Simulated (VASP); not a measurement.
Input of a VASP 6.6.1 run:

File INCAR:

```
SYSTEM = CaCoC4N4
ALGO     = Normal         ! electronic algorithm
EDIFF    = 1E-7           ! SCF threshold, eV
ENCUT    = 520            ! plane-wave cutoff, eV
GGA      = PE             ! functional
ISIF     = 2              ! what is computed and relaxed
ISMEAR   = 0              ! smearing method
ISPIN    = 2              ! spin polarisation
LASPH    = .TRUE.         ! aspherical terms in the spheres
LCHARG   = .FALSE.        ! write CHGCAR
LMAXMIX  = 4              ! l up to which the mixer works
LORBIT   = 11             ! projections on sites
LREAL    = .FALSE.        ! projectors in reciprocal space
LWAVE    = .FALSE.        ! write WAVECAR
MAGMOM   = 0 2.15 0 0 0 0 0 0 0 0 ! initial moments
NBANDS   = 42             ! bands
NELM     = 150            ! most SCF steps
PREC     = Accurate       ! precision mode
SIGMA    = 0.02           ! smearing width, eV
```

The input KPOINTS:

```
k-points
0
G
  6 6 6
  0 0 0
```

Contents of POSCAR:

```
CaCoC4N4
1.0
    6.2915490824      0.0000000000      0.0000000000
    0.0000000000      6.2915490824      0.0000000000
    0.0000000000      0.0000000000      6.2915490824
Ca Co C N
1 1 4 4
Direct
    0.5000000000      0.5000000000      0.5000000000
    0.0000000000      0.0000000000      0.0000000000
    0.1770227093      0.1770227093      0.1770227093
    0.1770227093      0.8229772907      0.8229772907
    0.8229772907      0.1770227093      0.8229772907
    0.8229772907      0.8229772907      0.1770227093
    0.2844775219      0.2844775219      0.2844775219
    0.2844775219      0.7155224781      0.7155224781
    0.7155224781      0.2844775219      0.7155224781
    0.7155224781      0.7155224781      0.2844775219
```

Potentials or basis: VASP PAW PBE potentials, release 64 (Ca_sv, Co, C, N).

The run is started by

```bash
$ cat potpaw_PBE.64/Ca_sv/POTCAR potpaw_PBE.64/Co/POTCAR potpaw_PBE.64/C/POTCAR potpaw_PBE.64/N/POTCAR > POTCAR
$ mpirun -np 1 vasp_std > vasp.out
```

(1) Estimate the site moments.

(2) Predict the largest force.

(3) Predict the pressure.

Answers

(1) Ca +0.00; Co +2.21; C +0.03; N +0.06 μB.

(2) 0.358 eV/Å.

(3) 0.4 GPa.

Caveat: a cell with one magnetic atom can't hold antiferromagnetic order, which such compounds often take.

The PBE single point behind this (10 atoms in its input) took 24 min of wall time on one MPI rank of Intel Xeon 8259CL. The host was shared with other jobs.
